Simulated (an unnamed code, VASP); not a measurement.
**CuO in VASP and in the unnamed code**

The input INCAR:

```
SYSTEM = CuO
  PREC = Accurate
  ENCUT = 520
  EDIFF = 1E-7
  ISMEAR = 0
  SIGMA = 0.1
  LREAL = .False.
  LASPH = .True.
  NELM = 80
  ALGO = Normal
  ISIF = 2
  LWAVE = .False.
  LCHARG = .False.
  GGA = PS
  NBANDS = 25
```

File KPOINTS:

```
regular mesh
0
Gamma
  10 10 6
  0 0 0
```

File POSCAR:

```
CuO
1.0
    2.3404404522     -1.7107783127     -0.0229301573
    2.3197430003      1.6824555157     -0.0101368612
   -0.8908838133      0.0240860588      5.0786274137
Cu O
2 2
Direct
   -0.0082652229      0.4939545091     -0.0055067082
    0.4909130835     -0.0195801087      0.4987901057
    0.5733962104      0.3983939412      0.2576963426
    0.3918683292      0.5610426818      0.7397132466
```

Input for the unnamed code:

```yaml
crystal:
  lattice:
    - [2.3404404522, -1.7107783127, -0.0229301573]
    - [2.3197430003, 1.6824555157, -0.0101368612]
    - [-0.8908838133, 0.0240860588, 5.0786274137]
  atoms:
    - { symbol: Cu, position: [-0.0082652229, 0.4939545091, -0.0055067082] }
    - { symbol: Cu, position: [0.4909130835, -0.0195801087, 0.4987901057] }
    - { symbol: O, position: [0.5733962104, 0.3983939412, 0.2576963426] }
    - { symbol: O, position: [0.3918683292, 0.5610426818, 0.7397132466] }
basis:
  ecutwfc: 420
kpoints:
  mp_grid: { grid: [10, 10, 6] }
hamiltonian:
  xc: pbesol
scf:
  occupations: { method: gaussian, width: 0.1 }
output:
  forces: true
  stress: true
  eigenvalues: true
```

Change from the starting cell: all atoms moved at random (sigma 0.04 Å), cell strained at random (1 %).

Alike in both runs: task single point; functional PBEsol; k mesh 10 × 10 × 6; occupations gaussian, width 0.1 eV; no spin polarisation.

|  | VASP | unnamed code |
| --- | --- | --- |
| version | VASP 6.6.1 | unnamed code |
| potentials or method | VASP PAW PBE potentials, release 64 (Cu, O) | scalar-relativistic, plane waves, PAW |
| plane-wave cutoff (eV) | 520 | 420 |
| valence electrons in the cell | 34 | 50 |

The unnamed code gave:

| Property | Result |
| --- | --- |
| gap on the k mesh at the Fermi level (eV) | none |
| pressure (GPa) | -1.4 |
| traceless stress, the component that is largest in VASP (GPa) | -2.49 |
| rms of the force components (eV/Å) | 0.327 |

Problem. Estimate VASP's values.

Solution. gap on the k mesh at the Fermi level (eV): none; pressure (GPa): -0.7; traceless stress, the component that is largest in VASP (GPa): -2.27; rms of the force components (eV/Å): 0.330.

VASP's potentials were made for PBE, not for PBEsol. Atom by atom the forces differ by 0.022 eV/Å (rms over components). A gap of «none» marks a metal or a gap that the smearing closes. The functional is the same, so the differences come from potentials, cutoffs and numerics. VASP's potentials hold 34 valence electrons a cell and the unnamed code's 50, so a difference there can come from the potentials and not from the codes.

Time and hardware:

- unnamed code: 28 s of wall time on 1 thread of an Intel Xeon at 2.7 GHz, started by `dft run input.yaml --threads 1 --pin off --max-ram 2560MiB --backend cpu --events-out ev --progress --plain --runs-dir out`.

Each time is that of a single run on a shared host, so it is rough. A time includes anything else that the run computed. The unnamed code was a development build.
